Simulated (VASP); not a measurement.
# In2Sb3O (P4/mmm) in VASP: notebook

Runs on In2Sb3O. Level: PBE. Tasks: single point.

Program: VASP 6.6.1. These are calculated values, not measurements. Logs are shortened: lines on timing, memory, paths and dates and some standing lists are left out, and cuts for length are marked.

### 1 The cell of the first run

It takes space group P4/mmm (No. 123, tetragonal). The conventional cell has a = 5.617 Å, b = 5.617 Å, c = 5.948 Å, α = 90.00°, β = 90.00°, γ = 90.00°. Within 3.7 Å of In (site symmetry mmm) lie 2 O at 2.81 Å and 2 Sb at 2.97 Å. Within 3.7 Å of Sb (site symmetry mmm) lie 2 Sb at 2.81 Å and 2 In at 2.97 Å. Sb (site symmetry 4/mmm) has 4 Sb at 2.81 Å within 3.7 Å. Within 3.7 Å of O (site symmetry 4/mmm) lie 4 In at 2.81 Å.

The cell was generated, and may not be a known phase.

### 2 Single point, PBE

INCAR

```
PREC = Accurate ; ENCUT = 600
EDIFF = 1E-6 ; ISMEAR = 0
SIGMA = 0.2 ; LREAL = False
LASPH = True ; NELM = 120
ALGO = Normal ; ISIF = 2
LWAVE = False ; LCHARG = True
GGA = PE ; LELF = True
LVHAR = True ; NBANDS = 32
GGA_COMPAT = False
```

KPOINTS

```
Automatic mesh
0
Gamma
  3 3 4
```

POSCAR

```
In2Sb3O
1.0
    5.6172872882      0.0000000000      0.0000000000
    0.0000000000      5.6172872882      0.0000000000
    0.0000000000      0.0000000000      5.9484252948
In Sb O
2 3 1
Direct
    0.5000000000      0.0000000000      0.5000000000
    0.0000000000      0.5000000000      0.5000000000
    0.5000000000      0.0000000000      0.0000000000
    0.0000000000      0.5000000000      0.0000000000
    0.0000000000      0.0000000000      0.0000000000
    0.5000000000      0.5000000000      0.5000000000
```

Potentials or basis: VASP PAW PBE potentials, release 64 (In_d, Sb, O).

Run with:

```console
$ cat potpaw_PBE.64/In_d/POTCAR potpaw_PBE.64/Sb/POTCAR potpaw_PBE.64/O/POTCAR > POTCAR
$ mpirun -np 1 vasp_std > vasp.out
```

OUTCAR:

```text
PREC = Accurate
   ENCUT = 600
   EDIFF = 1E-6
   ISMEAR = 0
   LREAL = False
   LASPH = True
   NELM = 120
   ISIF = 2
   GGA = PE

 ion  position               nearest neighbor table
   1  0.500  0.000  0.500-   6 2.81   6 2.81   3 2.97   3 2.97   2 3.97   2 3.97   2 3.97   2 3.97

   2  0.000  0.500  0.500-   6 2.81   6 2.81   4 2.97   4 2.97   1 3.97   1 3.97   1 3.97   1 3.97

   3  0.500  0.000  0.000-   5 2.81   5 2.81   1 2.97   1 2.97
   4  0.000  0.500  0.000-   5 2.81   5 2.81   2 2.97   2 2.97
   5  0.000  0.000  0.000-   3 2.81   4 2.81   4 2.81   3 2.81
   6  0.500  0.500  0.500-   1 2.81   2 2.81   1 2.81   2 2.81

  LATTYP: Found a simple tetragonal cell.
 ALAT       =     5.6172872882
 C/A-ratio  =     1.0589498079

  Lattice vectors:

 A1 = (   5.6172872882,   0.0000000000,   0.0000000000)
 A2 = (   0.0000000000,   5.6172872882,   0.0000000000)
 A3 = (   0.0000000000,   0.0000000000,   5.9484252948)

Analysis of symmetry for initial positions (statically):
=====================================================================
 Subroutine PRICEL returns:
 Original cell was already a primitive cell.

 Routine SETGRP: Setting up the symmetry group for a
 simple tetragonal supercell.

 Subroutine GETGRP returns: Found 16 space group operations
 (whereof 16 operations were pure point group operations)
 out of a pool of 16 trial point group operations.

The static configuration has the point symmetry D_4h.

Analysis of symmetry for dynamics (positions and initial velocities):
=====================================================================
 Subroutine PRICEL returns:
 Original cell was already a primitive cell.

 Routine SETGRP: Setting up the symmetry group for a
 simple tetragonal supercell.

 Subroutine GETGRP returns: Found 16 space group operations
 (whereof 16 operations were pure point group operations)
 out of a pool of 16 trial point group operations.

The dynamic configuration has the point symmetry D_4h.

 Subroutine INISYM returns: Found 16 space group operations
 (whereof 16 operations are pure point group operations),
 and found     1 'primitive' translations

----------------------------------------------------------------------------------------

                                     Primitive cell

  volume of cell :     187.6961

  direct lattice vectors                    reciprocal lattice vectors
     5.617287288  0.000000000  0.000000000     0.178021872  0.000000000  0.000000000
     0.000000000  5.617287288  0.000000000     0.000000000  0.178021872  0.000000000
     0.000000000  0.000000000  5.948425295     0.000000000  0.000000000  0.168111719

  length of vectors
     5.617287288  5.617287288  5.948425295     0.178021872  0.178021872  0.168111719

  position of ions in fractional coordinates (direct lattice)
     0.500000000  0.000000000  0.500000000
     0.000000000  0.500000000  0.500000000
     0.500000000  0.000000000  0.000000000
     0.000000000  0.500000000  0.000000000
     0.000000000  0.000000000  0.000000000
     0.500000000  0.500000000  0.500000000

  ion indices of the primitive-cell ions
   primitive index   ion index
                 1           1
                 2           2
                 3           3
                 4           4
                 5           5
                 6           6

----------------------------------------------------------------------------------------

 KPOINTS: Automatic mesh

Automatic generation of k-mesh.
 Grid dimensions read from file:
 generate k-points for:    3    3    4

 Generating k-lattice:

  Cartesian coordinates                     Fractional coordinates (reciprocal lattice)
     0.059340624  0.000000000  0.000000000     0.333333333  0.000000000  0.000000000
     0.000000000  0.059340624  0.000000000     0.000000000  0.333333333  0.000000000
     0.000000000  0.000000000  0.042027930     0.000000000  0.000000000  0.250000000

  Length of vectors
     0.059340624  0.059340624  0.042027930

  Shift w.r.t. Gamma in fractional coordinates (k-lattice)
     0.000000000  0.000000000  0.000000000

 Subroutine IBZKPT returns following result:
 ===========================================

 Found      9 irreducible k-points:

 Following reciprocal coordinates:
            Coordinates               Weight
  0.000000  0.000000  0.000000      1.000000
  0.333333  0.000000  0.000000      4.000000
  0.333333  0.333333  0.000000      4.000000
  0.000000  0.000000  0.250000      2.000000
  0.333333  0.000000  0.250000      8.000000
  0.333333  0.333333  0.250000      8.000000
  0.000000  0.000000  0.500000      1.000000
  0.333333  0.000000  0.500000      4.000000
  0.333333  0.333333  0.500000      4.000000
   k-points           NKPTS =      9   k-points in BZ     NKDIM =      9   number of bands    NBANDS=     32
   number of dos      NEDOS =    301   number of ions     NIONS =      6
   total plane-waves  NPLWV = 110592
   dimension x,y,z NGX =    48 NGY =   48 NGZ =   48
   dimension x,y,z NGXF=    96 NGYF=   96 NGZF=   96
   ions per type =               2   3   1
   NGX,Y,Z   is equivalent  to a cutoff of  14.21, 14.21, 13.41 a.u.
   NGXF,Y,Z  is equivalent  to a cutoff of  28.41, 28.41, 26.83 a.u.
 SYSTEM =  unknown system
   PREC   = accura    normal or accurate (medium, high low for compatibility)
   ISTART =      0    job   : 0-new  1-cont  2-samecut
   ICHARG =      2    charge: 1-file 2-atom 10-const
   ISPIN  =      1    spin polarized calculation?
   LNONCOLLINEAR =      F non collinear calculations
   LSORBIT =      F    spin-orbit coupling
   LASPH  =      T    aspherical Exc in radial PAW
   ENCUT  =  600.0 eV  44.10 Ry    6.64 a.u.  11.22 11.22 11.88*2*pi/ulx,y,z
   NELM   =    120;   NELMIN=  2; NELMDL= -5     # of ELM steps
   EDIFF  = 0.1E-05   stopping-criterion for ELM
   LREAL  =      F    real-space projection
   EDIFFG = 0.1E-04   stopping-criterion for IOM
   NSW    =      0    number of steps for IOM
   IBRION =     -1    ionic relax: 0-MD 1-quasi-New 2-CG
   NFREE  =      0    steps in history (QN), initial steepest desc. (CG)
   ISIF   =      2    stress and relaxation
   ISYM   =      2    0-nonsym 1-usesym 2-fastsym
   POTIM  = 0.5000    time-step for ionic-motion
   TEBEG  =    0.0;   TEEND  =   0.0 temperature during run
   PSTRESS=    0.0 pullay stress
   NELECT =      47.0000    total number of electrons
   NUPDOWN=      -1.0000    fix difference up-down
   EMIN   =  10.00;   EMAX   =-10.00  energy-range for DOS
   EFERMI =   0.00;   METHOD = LEGACY
   ISMEAR =     0;   SIGMA  =   0.20  broadening in eV -4-tet -1-fermi 0-gaus
   EFERMI_NEDOS =   21; number of points for ismear=-14 and -15
   IALGO  =     38    algorithm
   IMIX   =      4    mixing-type and parameters
     AMIX     =   0.40;   BMIX     =  1.00
     AMIX_MAG =   1.60;   BMIX_MAG =  1.00
  volume/ion in A,a.u.               =      31.28       211.11
  Fermi-wavevector in a.u.,A,eV,Ry     =   1.031864  1.949940 14.486705  1.064743
  Thomas-Fermi vector in A             =   2.166033
   LORBIT       =      0    0 simple, 1 ext, 2 COOP (PROOUT), +10 PAW based schemes
   GGA     = PE    functional components
   LHFCALC =     F    Hartree Fock is set to
   AEXX    =    0.0000 exact exchange contribution
   IVDW    =     0    specifies the selected vdW correction
   LEPSILON=     F    determine dielectric tensor
   LRPA    =     F    only Hartree local field effects (RPA)
 non-spin polarized calculation
 Gauss-broadening in eV      SIGMA  =   0.20
  energy-cutoff  :      600.00
  volume of cell :      187.70
 maximum number of plane-waves:      6288
 NGX is ok and might be reduce to    48

 number of electron      47.0000016 magnetization

 Free energy of the ion-electron system (eV)
  ---------------------------------------------------
  ext. energy  EPLUGINS =         0.00000000
  ---------------------------------------------------
  free energy    TOTEN  =       -20.28684446 eV

  energy without entropy =      -20.20985506  energy(sigma->0) =      -20.24834976

 E-fermi :   4.3439     XC(G=0):  -8.7584

 val. band max:        4.2852519468   @ k =   0.3333   0.3333   0.2500
 cond. band min:       4.3943057184   @ k =   0.3333   0.0000   0.0000
 fundamental gap:      0.1090537716
 Fermi energy:         4.3438668829

 k-point     1 :       0.0000    0.0000    0.0000
  band No.  band energies     occupation
      1     -11.2905      2.00000
      2     -10.2023      2.00000
      3     -10.1605      2.00000
      4     -10.1092      2.00000
      5     -10.1092      2.00000
      6     -10.0787      2.00000
[... 24 lines left out ...]
     31       8.8067      0.00000
     32       9.5290      0.00000

 k-point     2 :       0.3333    0.0000    0.0000
  band No.  band energies     occupation
      1     -11.2385      2.00000
      2     -10.1909      2.00000
      3     -10.1700      2.00000
      4     -10.1094      2.00000
      5     -10.1087      2.00000
      6     -10.0560      2.00000
[... 24 lines left out ...]
     31       9.3499      0.00000
     32       9.9818      0.00000

 k-point     3 :       0.3333    0.3333    0.0000
  band No.  band energies     occupation
      1     -11.1826      2.00000
      2     -10.1863      2.00000
      3     -10.1758      2.00000
      4     -10.1187      2.00000
      5     -10.0998      2.00000
      6     -10.0441      2.00000
[... 24 lines left out ...]
     31       8.9900      0.00000
     32      10.0070      0.00000

 k-point     4 :       0.0000    0.0000    0.2500
  band No.  band energies     occupation
      1     -11.2901      2.00000
      2     -10.1919      2.00000
      3     -10.1539      2.00000
      4     -10.1107      2.00000
      5     -10.1107      2.00000
      6     -10.0787      2.00000
[... 129 lines left out ...]
     31       8.9896      0.00000
     32       9.9222      0.00000

 k-point     8 :       0.3333    0.0000    0.5000
  band No.  band energies     occupation
      1     -11.2378      2.00000
      2     -10.1727      2.00000
      3     -10.1556      2.00000
      4     -10.1134      2.00000
      5     -10.1117      2.00000
      6     -10.0560      2.00000
[... 24 lines left out ...]
     31       8.5774      0.00000
     32       8.8381      0.00000

 k-point     9 :       0.3333    0.3333    0.5000
  band No.  band energies     occupation
      1     -11.1819      2.00000
      2     -10.1699      2.00000
      3     -10.1611      2.00000
      4     -10.1241      2.00000
      5     -10.1021      2.00000
      6     -10.0437      2.00000
[... 24 lines left out ...]
     31       7.8109      0.00000
     32       8.3756      0.00000

------------------------ aborting loop because EDIFF is reached ----------------------------------------

  FORCE on cell =-STRESS in cart. coord.  units (eV):
  Direction    XX          YY          ZZ          XY          YZ          ZX
  --------------------------------------------------------------------------------------
  -------------------------------------------------------------------------------------
  Total        0.0279022      0.0279022      0.7051212      0.0000000      0.0000000      0.0000000
  in kB        0.2381733      0.2381733      6.0189265      0.0000000      0.0000000      0.0000000
  external PRESSURE =       2.1650911 kB  Pullay stress =       0.0000000 kB

 VOLUME and BASIS-vectors are now :
 -----------------------------------------------------------------------------
  energy-cutoff  :      600.00
  volume of cell :      187.70
      direct lattice vectors                 reciprocal lattice vectors
     5.617287288  0.000000000  0.000000000     0.178021872  0.000000000  0.000000000
     0.000000000  5.617287288  0.000000000     0.000000000  0.178021872  0.000000000
     0.000000000  0.000000000  5.948425295     0.000000000  0.000000000  0.168111719

 POSITION                                       TOTAL-FORCE (eV/Angst)
 -----------------------------------------------------------------------------------
      2.80864      0.00000      2.97421         0.000000      0.000000      0.000000
      0.00000      2.80864      2.97421         0.000000      0.000000      0.000000
      2.80864      0.00000      0.00000         0.000000      0.000000      0.000000
      0.00000      2.80864      0.00000         0.000000      0.000000      0.000000
      0.00000      0.00000      0.00000         0.000000      0.000000      0.000000
      2.80864      2.80864      2.97421         0.000000      0.000000      0.000000
 -----------------------------------------------------------------------------------
    total drift:                                0.000000      0.000000     -0.000000

  FREE ENERGIE OF THE ION-ELECTRON SYSTEM (eV)
  ---------------------------------------------------
  free  energy   TOTEN  =       -20.2868444638 eV

  energy  without entropy=      -20.2098550596  energy(sigma->0) =      -20.24834976
```

It took 97 s on 1 thread of Intel Xeon (Emerald Rapids), shared host; peak memory 0.35 GiB.

Results:

| Property | Result |
| --- | --- |
| Free energy | -20.2868 eV |
| Pressure | 0.2 GPa |
| Band gap on the k mesh | zero (an odd number of electrons rules out a gap without spin polarisation) |

Stress tensor (GPa, compression positive):
```
0.02 0.00 0.00
0.00 0.02 0.00
0.00 0.00 0.60
```

Caveat: the k points lie up to 0.37 Å⁻¹ apart, too coarse for converged energies and pressures of a metal; spin-orbit coupling is left out, which moves the levels of the heavy elements; an odd number of electrons without spin polarisation forces a metal; a magnetic or distorted state may lie lower.

### 3 Single point, PBE

This run uses another cell than the first one, of 24.93 Å³/atom.

INCAR

```
PREC = Accurate ; ENCUT = 600
EDIFF = 1E-6 ; ISMEAR = 0
SIGMA = 0.2 ; LREAL = False
LASPH = True ; NELM = 120
ALGO = Normal ; ISIF = 2
LWAVE = False ; LCHARG = False
GGA = PE ; NBANDS = 32
GGA_COMPAT = False
```

KPOINTS

```
regular mesh
0
Gamma
  4 4 2
```

POSCAR

```
In2Sb3O
1.0
    4.5650726460      0.0000000000      0.0000000000
    0.0000000000      4.5650726460      0.0000000000
    0.0000000000      0.0000000000      7.1770011602
In Sb O
2 3 1
Direct
    0.5000000000      0.0000000000      0.0000000000
    0.0000000000      0.5000000000      0.0000000000
    0.0000000000      0.0000000000      0.2976412270
    0.0000000000      0.0000000000      0.7023587730
    0.5000000000      0.5000000000      0.5000000000
    0.5000000000      0.5000000000      0.0000000000
```

Potentials or basis: VASP PAW PBE potentials, release 64 (In_d, Sb, O).

Run with:

```console
$ cat potpaw_PBE.64/In_d/POTCAR potpaw_PBE.64/Sb/POTCAR potpaw_PBE.64/O/POTCAR > POTCAR
$ mpirun -np 1 vasp_std > vasp.out
```

OUTCAR:

```text
PREC = Accurate
   ENCUT = 600
   EDIFF = 1E-6
   ISMEAR = 0
   LREAL = False
   LASPH = True
   NELM = 120
   ISIF = 2
   GGA = PE

 ion  position               nearest neighbor table
   1  0.500  0.000  0.000-   6 2.28   6 2.28   3 3.13   4 3.13   3 3.13   4 3.13   2 3.23   2 3.23
                             2 3.23   2 3.23
   2  0.000  0.500  0.000-   6 2.28   6 2.28   3 3.13   3 3.13   4 3.13   4 3.13   1 3.23   1 3.23
                             1 3.23   1 3.23
   3  0.000  0.000  0.298-   4 2.90   2 3.13   1 3.13   2 3.13   1 3.13   5 3.54   5 3.54   5 3.54
                             5 3.54
   4  0.000  0.000  0.702-   3 2.90   2 3.13   1 3.13   2 3.13   1 3.13   5 3.54   5 3.54   5 3.54
                             5 3.54
   5  0.500  0.500  0.500-   3 3.54   4 3.54   3 3.54   4 3.54   3 3.54   4 3.54   3 3.54   4 3.54

   6  0.500  0.500  0.000-   1 2.28   2 2.28   1 2.28   2 2.28

  LATTYP: Found a simple tetragonal cell.
 ALAT       =     4.5650726460
 C/A-ratio  =     1.5721548630

  Lattice vectors:

 A1 = (   4.5650726460,   0.0000000000,   0.0000000000)
 A2 = (   0.0000000000,   4.5650726460,   0.0000000000)
 A3 = (   0.0000000000,   0.0000000000,   7.1770011602)
[... 173 lines left out ...]
 cond. band min:       7.0408144931   @ k =   0.0000   0.0000   0.0000
 fundamental gap:      0.1888669092
 Fermi energy:         6.9207174398

 k-point     1 :       0.0000    0.0000    0.0000
  band No.  band energies     occupation
      1     -11.4590      2.00000
      2      -7.8332      2.00000
      3      -7.7907      2.00000
      4      -7.6927      2.00000
      5      -7.6927      2.00000
      6      -7.5012      2.00000
[... 409 lines left out ...]
     31      12.7083      0.00000
     32      13.4648      0.00000

------------------------ aborting loop because EDIFF is reached ----------------------------------------

  FORCE on cell =-STRESS in cart. coord.  units (eV):
  Direction    XX          YY          ZZ          XY          YZ          ZX
  --------------------------------------------------------------------------------------
  -------------------------------------------------------------------------------------
  Total        0.3537956      0.3537956      0.0256193      0.0000000     -0.0000000      0.0000000
  in kB        3.7898730      3.7898730      0.2744352      0.0000000     -0.0000000      0.0000000
  external PRESSURE =       2.6180604 kB  Pullay stress =       0.0000000 kB

 VOLUME and BASIS-vectors are now :
 -----------------------------------------------------------------------------
  energy-cutoff  :      600.00
  volume of cell :      149.57
      direct lattice vectors                 reciprocal lattice vectors
     4.565072646  0.000000000  0.000000000     0.219054564  0.000000000  0.000000000
     0.000000000  4.565072646  0.000000000     0.000000000  0.219054564  0.000000000
     0.000000000  0.000000000  7.177001160     0.000000000  0.000000000  0.139333961

 POSITION                                       TOTAL-FORCE (eV/Angst)
 -----------------------------------------------------------------------------------
      2.28254      0.00000      0.00000         0.000000      0.000000      0.000000
      0.00000      2.28254      0.00000         0.000000      0.000000      0.000000
      0.00000      0.00000      2.13617         0.000000      0.000000     -0.008626
      0.00000      0.00000      5.04083         0.000000     -0.000000      0.008626
      2.28254      2.28254      3.58850         0.000000      0.000000      0.000000
      2.28254      2.28254      0.00000         0.000000      0.000000      0.000000
 -----------------------------------------------------------------------------------
    total drift:                                0.000000      0.000000     -0.000000

  FREE ENERGIE OF THE ION-ELECTRON SYSTEM (eV)
  ---------------------------------------------------
  free  energy   TOTEN  =       -22.9345267625 eV

  energy  without entropy=      -22.9029806960  energy(sigma->0) =      -22.91875373
```

Run time: 76 s. Hardware: 1 thread of Intel Xeon 8481C, shared host; peak memory 0.3 GiB.

Results:

- Free energy: -22.9345 eV
- Pressure: 0.3 GPa
- Largest force: 0.009 eV/Å
- Band gap on the k mesh: zero (an odd number of electrons rules out a gap without spin polarisation)

Forces in eV/Å, atoms in the order of the input:
```
In   0.000  0.000  0.000
In   0.000  0.000  0.000
Sb   0.000  0.000 -0.009
Sb   0.000  0.000  0.009
Sb   0.000  0.000  0.000
O    0.000  0.000  0.000
```

Stress tensor (GPa, compression positive):
```
0.38 0.00 0.00
0.00 0.38 0.00
0.00 0.00 0.03
```

Caveat: the k points lie up to 0.44 Å⁻¹ apart, too coarse for converged energies and pressures of a metal; spin-orbit coupling is left out, which moves the levels of the heavy elements; an odd number of electrons without spin polarisation forces a metal; a magnetic or distorted state may lie lower.

The gap in the log of VASP goes by the Fermi energy; the results here count the filled bands.